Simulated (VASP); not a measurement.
# Fe (P6_3/mmc) in VASP: single point with revPBE

Aim: the single point of Fe with revPBE.

Everything below comes from runs of VASP 6.6.1. Logs are shortened: lines on timing, memory, paths and dates and some standing lists are left out, and cuts for length are marked.

## Step 1: The cell of the first run

Symmetry: P6_3/mmc, No. 194, hexagonal system. The conventional cell has a = 2.406 Å, b = 2.406 Å, c = 3.805 Å, α = 90.00°, β = 90.00°, γ = 120.00°. Within 3.1 Å of Fe (site symmetry -6m2) lie 12 Fe at 2.36 to 2.41 Å.

This isn't the form of Fe at room conditions, which is bcc.

## Step 2: Single point, revPBE (9.54 Å³/atom)

Contents of INCAR:

```
PREC = Accurate
ENCUT = 690
EDIFF = 1E-6
ISMEAR = -1
SIGMA = 0.1
LREAL = False
LASPH = True
NELM = 120
ALGO = Normal
ISIF = 2
LWAVE = False
LCHARG = False
GGA = RE
NBANDS = 23
GGA_COMPAT = False
```

Contents of KPOINTS:

```
Automatic mesh
0
Gamma
  16 16 9
```

Contents of POSCAR:

```
Fe
1.0
    2.4061630455      0.0000000000      0.0000000000
   -1.2030815228      2.0837983230      0.0000000000
    0.0000000000      0.0000000000      3.8053164763
Fe
2
Direct
    0.3333333333      0.6666666667      0.2500000000
    0.6666666667      0.3333333333      0.7500000000
```

Potentials or basis: VASP PAW PBE potentials, release 64 (Fe_sv).

Started as:

```sh
$ cat potpaw_PBE.64/Fe_sv/POTCAR > POTCAR
$ mpirun -np 1 vasp_std > vasp.out
```

OUTCAR:

```text
PREC = Accurate
   ENCUT = 690
   EDIFF = 1E-6
   ISMEAR = -1
   LREAL = False
   LASPH = True
   NELM = 120
   ISIF = 2
   GGA = RE

 ion  position               nearest neighbor table
   1  0.333  0.667  0.250-   2 2.36   2 2.36   2 2.36   2 2.36   2 2.36   2 2.36
   2  0.667  0.333  0.750-   1 2.36   1 2.36   1 2.36   1 2.36   1 2.36   1 2.36

  LATTYP: Found a hexagonal cell.
 ALAT       =     2.4061630455
 C/A-ratio  =     1.5814873740

  Lattice vectors:

 A1 = (   2.4061630455,   0.0000000000,   0.0000000000)
 A2 = (  -1.2030815228,   2.0837983230,   0.0000000000)
 A3 = (   0.0000000000,   0.0000000000,   3.8053164763)

Analysis of symmetry for initial positions (statically):
=====================================================================
 Subroutine PRICEL returns:
 Original cell was already a primitive cell.

 Routine SETGRP: Setting up the symmetry group for a
 hexagonal supercell.

 Subroutine GETGRP returns: Found 24 space group operations
 (whereof 12 operations were pure point group operations)
 out of a pool of 24 trial point group operations.

The static configuration has the point symmetry D_3d.
 The point group associated with its full space group is D_6h.

Analysis of symmetry for dynamics (positions and initial velocities):
=====================================================================
 Subroutine PRICEL returns:
 Original cell was already a primitive cell.

 Routine SETGRP: Setting up the symmetry group for a
 hexagonal supercell.

 Subroutine GETGRP returns: Found 24 space group operations
 (whereof 12 operations were pure point group operations)
 out of a pool of 24 trial point group operations.

The dynamic configuration has the point symmetry D_3d.
 The point group associated with its full space group is D_6h.

 Subroutine INISYM returns: Found 24 space group operations
 (whereof 12 operations are pure point group operations),
 and found     1 'primitive' translations

----------------------------------------------------------------------------------------

                                     Primitive cell

  volume of cell :      19.0797

  direct lattice vectors                    reciprocal lattice vectors
     2.406163046  0.000000000  0.000000000     0.415599434  0.239946445  0.000000000
    -1.203081523  2.083798323  0.000000000     0.000000000  0.479892890  0.000000000
     0.000000000  0.000000000  3.805316476     0.000000000  0.000000000  0.262790232

  length of vectors
     2.406163046  2.406163045  3.805316476     0.479892890  0.479892890  0.262790232

  position of ions in fractional coordinates (direct lattice)
     0.333333333  0.666666667  0.250000000
     0.666666667  0.333333333  0.750000000

  ion indices of the primitive-cell ions
   primitive index   ion index
                 1           1
                 2           2

----------------------------------------------------------------------------------------

 KPOINTS: Automatic mesh

Automatic generation of k-mesh.
 Grid dimensions read from file:
 generate k-points for:   16   16    9

 Generating k-lattice:

  Cartesian coordinates                     Fractional coordinates (reciprocal lattice)
     0.025974965  0.014996653  0.000000000     0.062500000  0.000000000  0.000000000
     0.000000000  0.029993306  0.000000000     0.000000000  0.062500000  0.000000000
     0.000000000  0.000000000  0.029198915     0.000000000  0.000000000  0.111111111

  Length of vectors
     0.029993306  0.029993306  0.029198915

  Shift w.r.t. Gamma in fractional coordinates (k-lattice)
     0.000000000  0.000000000  0.000000000

 Subroutine IBZKPT returns following result:
 ===========================================

 Found    150 irreducible k-points:

 Following reciprocal coordinates:
            Coordinates               Weight
  0.000000  0.000000  0.000000      1.000000
  0.062500 -0.000000  0.000000      6.000000
  0.125000 -0.000000  0.000000      6.000000
  0.187500  0.000000  0.000000      6.000000
  0.250000 -0.000000  0.000000      6.000000
  0.312500  0.000000  0.000000      6.000000
[... 16 lines left out ...]
  0.187500  0.187500  0.000000      6.000000
  0.250000  0.187500  0.000000     12.000000
 [... further k-points ...]
   k-points           NKPTS =    150   k-points in BZ     NKDIM =    150   number of bands    NBANDS=     23
   number of dos      NEDOS =    301   number of ions     NIONS =      2
   total plane-waves  NPLWV =  20736
   dimension x,y,z NGX =    24 NGY =   24 NGZ =   36
   dimension x,y,z NGXF=    48 NGYF=   48 NGZF=   72
   ions per type =               2
   NGX,Y,Z   is equivalent  to a cutoff of  16.58, 16.58, 15.73 a.u.
   NGXF,Y,Z  is equivalent  to a cutoff of  33.16, 33.16, 31.46 a.u.
 SYSTEM =  unknown system
   PREC   = accura    normal or accurate (medium, high low for compatibility)
   ISTART =      0    job   : 0-new  1-cont  2-samecut
   ICHARG =      2    charge: 1-file 2-atom 10-const
   ISPIN  =      1    spin polarized calculation?
   LNONCOLLINEAR =      F non collinear calculations
   LSORBIT =      F    spin-orbit coupling
   LASPH  =      T    aspherical Exc in radial PAW
   ENCUT  =  690.0 eV  50.71 Ry    7.12 a.u.   5.15  5.15  8.15*2*pi/ulx,y,z
   NELM   =    120;   NELMIN=  2; NELMDL= -5     # of ELM steps
   EDIFF  = 0.1E-05   stopping-criterion for ELM
   LREAL  =      F    real-space projection
   EDIFFG = 0.1E-04   stopping-criterion for IOM
   NSW    =      0    number of steps for IOM
   IBRION =     -1    ionic relax: 0-MD 1-quasi-New 2-CG
   NFREE  =      0    steps in history (QN), initial steepest desc. (CG)
   ISIF   =      2    stress and relaxation
   ISYM   =      2    0-nonsym 1-usesym 2-fastsym
   POTIM  = 0.5000    time-step for ionic-motion
   TEBEG  =    0.0;   TEEND  =   0.0 temperature during run
   PSTRESS=    0.0 pullay stress
   NELECT =      32.0000    total number of electrons
   NUPDOWN=      -1.0000    fix difference up-down
   EMIN   =  10.00;   EMAX   =-10.00  energy-range for DOS
   EFERMI =   0.00;   METHOD = LEGACY
   ISMEAR =    -1;   SIGMA  =   0.10  broadening in eV -4-tet -1-fermi 0-gaus
   EFERMI_NEDOS =   21; number of points for ismear=-14 and -15
   IALGO  =     38    algorithm
   IMIX   =      4    mixing-type and parameters
     AMIX     =   0.40;   BMIX     =  1.00
     AMIX_MAG =   1.60;   BMIX_MAG =  1.00
  volume/ion in A,a.u.               =       9.54        64.38
  Fermi-wavevector in a.u.,A,eV,Ry     =   1.945066  3.675642 51.474667  3.783281
  Thomas-Fermi vector in A             =   2.973864
   LORBIT       =      0    0 simple, 1 ext, 2 COOP (PROOUT), +10 PAW based schemes
   GGA     = RE    functional components
   LHFCALC =     F    Hartree Fock is set to
   AEXX    =    0.0000 exact exchange contribution
   IVDW    =     0    specifies the selected vdW correction
   LEPSILON=     F    determine dielectric tensor
   LRPA    =     F    only Hartree local field effects (RPA)
 non-spin polarized calculation
  energy-cutoff  :      690.00
  volume of cell :       19.08
 maximum number of plane-waves:       802
 NGX is ok and might be reduce to    24
   NGX = 11   NGY = 11   NGZ = 17

 number of electron      32.0000007 magnetization

 Free energy of the ion-electron system (eV)
  ---------------------------------------------------
  ext. energy  EPLUGINS =         0.00000000
  ---------------------------------------------------
  free energy    TOTEN  =       -15.58996431 eV

  energy without entropy =      -15.51533860  energy(sigma->0) =      -15.55265146

 E-fermi :  15.2435     XC(G=0): -14.7773

 val. band max:       15.2416223904   @ k =   0.0000   0.0000   0.1111
 cond. band min:      15.2623524960   @ k =   0.1250   0.0625   0.3333
 fundamental gap:      0.0207301057
 Fermi energy:        15.2434811649

 k-point     1 :       0.0000    0.0000    0.0000
  band No.  band energies     occupation
      1     -72.2320      2.00000
      2     -72.0566      2.00000
      3     -38.5831      2.00000
      4     -37.9075      2.00000
      5     -37.9075      2.00000
      6     -37.7892      2.00000
[... 15 lines left out ...]
     22      37.0873      0.00000
     23      40.8838      0.00000

 k-point     2 :       0.0625   -0.0000    0.0000
  band No.  band energies     occupation
      1     -72.2271      2.00000
      2     -72.0547      2.00000
      3     -38.5734      2.00000
      4     -37.9275      2.00000
      5     -37.9143      2.00000
      6     -37.8097      2.00000
[... 15 lines left out ...]
     22      36.6774      0.00000
     23      39.6516      0.00000

 k-point     3 :       0.1250   -0.0000    0.0000
  band No.  band energies     occupation
      1     -72.2129      2.00000
      2     -72.0494      2.00000
      3     -38.5448      2.00000
      4     -37.9836      2.00000
      5     -37.9329      2.00000
      6     -37.8677      2.00000
[... 15 lines left out ...]
     22      35.0180      0.00000
     23      38.4123      0.00000

 k-point     4 :       0.1875    0.0000    0.0000
  band No.  band energies     occupation
      1     -72.1912      2.00000
      2     -72.0419      2.00000
      3     -38.5000      2.00000
      4     -38.0686      2.00000
      5     -37.9601      2.00000
      6     -37.9530      2.00000
[... 15 lines left out ...]
     22      32.5074      0.00000
     23      36.8232      0.00000

 k-point     5 :       0.2500   -0.0000    0.0000
  band No.  band energies     occupation
      1     -72.1646      2.00000
      2     -72.0340      2.00000
      3     -38.4425      2.00000
      4     -38.1696      2.00000
      5     -38.0516      2.00000
      6     -37.9915      2.00000
[... 434 lines left out ...]
 k-point    22 :       0.4375    0.1250    0.0000
  band No.  band energies     occupation
      1     -72.0750      2.00000
      2     -72.0266      2.00000
      3     -38.4136      2.00000
      4     -38.2769      2.00000
      5     -38.2137      2.00000
      6     -38.1105      2.00000
[... 15 lines left out ...]
     22      28.2019      0.00000
     23      28.6268      0.00000

 k-point    23 :       0.1875    0.1875    0.0000
  band No.  band energies     occupation
      1     -72.1295      2.00000
      2     -72.0265      2.00000
      3     -38.3614      2.00000
      4     -38.2149      2.00000
      5     -38.2126      2.00000
      6     -38.0139      2.00000
[... 15 lines left out ...]
     22      28.6186      0.00000
     23      29.5284      0.00000

 k-point    24 :       0.2500    0.1875    0.0000
  band No.  band energies     occupation
      1     -72.1047      2.00000
      2     -72.0241      2.00000
      3     -38.2988      2.00000
      4     -38.2937      2.00000
      5     -38.2418      2.00000
      6     -38.0621      2.00000
[... 15 lines left out ...]
     22      26.9761      0.00000
     23      28.4885      0.00000

 [... further k-points ...]

------------------------ aborting loop because EDIFF is reached ----------------------------------------

  FORCE on cell =-STRESS in cart. coord.  units (eV):
  Direction    XX          YY          ZZ          XY          YZ          ZX
  --------------------------------------------------------------------------------------
  -------------------------------------------------------------------------------------
  Total        3.0199057      3.0199057      3.1461092     -0.0000000      0.0000000     -0.0000000
  in kB      253.5901867    253.5901867    264.1878641     -0.0000000      0.0000000     -0.0000000
  external PRESSURE =     257.1227459 kB  Pullay stress =       0.0000000 kB

 VOLUME and BASIS-vectors are now :
 -----------------------------------------------------------------------------
  energy-cutoff  :      690.00
  volume of cell :       19.08
      direct lattice vectors                 reciprocal lattice vectors
     2.406163046  0.000000000  0.000000000     0.415599434  0.239946445  0.000000000
    -1.203081523  2.083798323  0.000000000     0.000000000  0.479892890  0.000000000
     0.000000000  0.000000000  3.805316476     0.000000000  0.000000000  0.262790232

 POSITION                                       TOTAL-FORCE (eV/Angst)
 -----------------------------------------------------------------------------------
     -0.00000      1.38920      0.95133        -0.000000      0.000000      0.000000
      1.20308      0.69460      2.85399         0.000000     -0.000000      0.000000
 -----------------------------------------------------------------------------------
    total drift:                               -0.000000      0.000000     -0.000000

  FREE ENERGIE OF THE ION-ELECTRON SYSTEM (eV)
  ---------------------------------------------------
  free  energy   TOTEN  =       -15.5899643097 eV

  energy  without entropy=      -15.5153386022  energy(sigma->0) =      -15.55265146
```

It took 75 s on 1 thread of Intel Xeon Platinum 8259CL at 2.50GHz (Skylake/Cascade Lake), shared host; peak memory 0.21 GiB.

What came out:

- Free energy: -15.5900 eV
- Pressure: 25.7 GPa
- Band gap on the k mesh: zero (bands 16 and 17 overlap by 2.06 eV)

Levels at points of the mesh, in eV from the Fermi level:
```tsv
k point	band 14	band 15	band 16	band 17	band 18	band 19
(0.00, 0.00, 0.00)	-1.30	-1.30	-0.92	-0.92	0.44	0.80
(0.50, 0.00, 0.00)	-1.68	-1.17	0.92	1.17	1.21	2.90
```

Caveat: the cell stands under pressure; the PAW data sets were made with another functional, which shifts forces and pressure a little; the run has no spin polarisation. Spin polarisation is off, so any magnetic state and its effect on volume and gap are missing.

The gap in the log of VASP goes by the Fermi energy; the results here count the filled bands.